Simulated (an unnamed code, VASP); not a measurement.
## One calculation of C, two programs

File POSCAR:

```
C
1.0
    2.5098396852      0.0000000000      0.0000000000
   -1.2549198426      2.1735849268      0.0000000000
    0.0000000000      0.0000000000      8.2803246248
C
8
Direct
   -0.0195994883     -0.0628567017      0.0903934187
   -0.0308897836      0.0442473481      0.5870825235
    0.0125170633      0.0176118747      0.4112698347
    0.0575913727      0.0056012487      0.9126265830
    0.3220249662      0.6765884464      0.1692608701
    0.6554214518      0.3384234606      0.6448483301
    0.3051592485      0.6333978886      0.3442301133
    0.6977751694      0.3469864347      0.8402883266
```

The input INCAR.step1:

```
SYSTEM = C
PREC = Accurate
ENCUT = 520
ISMEAR = 0
SIGMA = 0.05
LREAL = .False.
LASPH = .True.
NELM = 80
NBANDS = 26
GGA = PE
ALGO = Normal
EDIFF = 1E-4
LWAVE = .True.
LCHARG = .False.
```

File INCAR.step2:

```
SYSTEM = C
PREC = Accurate
ENCUT = 520
EDIFF = 1E-6
ISMEAR = 0
SIGMA = 0.05
LREAL = .False.
LASPH = .True.
NELM = 80
ALGO = Normal
ISIF = 2
LWAVE = .False.
LCHARG = .False.
METAGGA = R2SCAN
LMIXTAU = .True.
NBANDS = 26
ISTART = 1
```

File KPOINTS:

```
Automatic mesh
0
Gamma
  12 12 4
  0 0 0
```

Input for the unnamed code:

```yaml
crystal:
  lattice:
    - [2.5098396852, 0.0, 0.0]
    - [-1.2549198426, 2.1735849268, 0.0]
    - [0.0, 0.0, 8.2803246248]
  atoms:
    - { symbol: C, position: [-0.0195994883, -0.0628567017, 0.0903934187] }
    - { symbol: C, position: [-0.0308897836, 0.0442473481, 0.5870825235] }
    - { symbol: C, position: [0.0125170633, 0.0176118747, 0.4112698347] }
    - { symbol: C, position: [0.0575913727, 0.0056012487, 0.912626583] }
    - { symbol: C, position: [0.3220249662, 0.6765884464, 0.1692608701] }
    - { symbol: C, position: [0.6554214518, 0.3384234606, 0.6448483301] }
    - { symbol: C, position: [0.3051592485, 0.6333978886, 0.3442301133] }
    - { symbol: C, position: [0.6977751694, 0.3469864347, 0.8402883266] }
basis:
  ecutwfc: 500
kpoints:
  mp_grid: { grid: [12, 12, 4] }
hamiltonian:
  xc: r2scan
scf:
  occupations: { method: gaussian, width: 0.05 }
output:
  forces: true
  stress: true
  eigenvalues: true
```

Change from the starting cell: all atoms moved at random (sigma 0.1 Å a component).

Alike in both runs: task single point; functional r2SCAN; k mesh 12 × 12 × 4; occupations gaussian, width 0.05 eV; no spin polarisation.

```csv
,VASP,unnamed code
version,VASP 6.6.1,unnamed code
potentials or method,"VASP PAW PBE potentials, release 64 (C)","scalar-relativistic, plane waves, PAW"
plane-wave cutoff (eV),520,500
valence electrons in the cell,32,32
```

```csv
,VASP,unnamed code,unnamed code less VASP
gap on the k mesh at the Fermi level (eV),1.97,1.99,+0.017
least direct gap on the mesh (eV),2.06,2.08,+0.027
pressure (GPa),9.5,8.4,-1.11
"traceless stress, the component that is largest in VASP (GPa)",-2.99,-2.87,+0.121
rms of the force components (eV/Å),2.976,2.965,-0.0110
```

VASP's potentials were made for PBE, not for r2SCAN. Atom by atom the forces differ by 0.017 eV/Å (rms over components).

Time and hardware:

|  | unnamed code | VASP |
| --- | --- | --- |
| wall time | 8.3 s | not given |
| run on | 2 threads | 1 core |
| processor | AMD EPYC 9R45 (Zen 5) | AMD EPYC 7R43 (Zen 3) |
| launch command | `dft run input.yaml --threads 2 --pin off --max-ram 5120MiB --backend cpu --events-out ev --progress --plain --runs-dir out` | `mpirun -np 1 vasp_std > vasp.out` |

Each time is that of a single run on a shared host, so it is rough. A time includes anything else that the run computed. The unnamed code was a development build. These times show the scale of the cost.
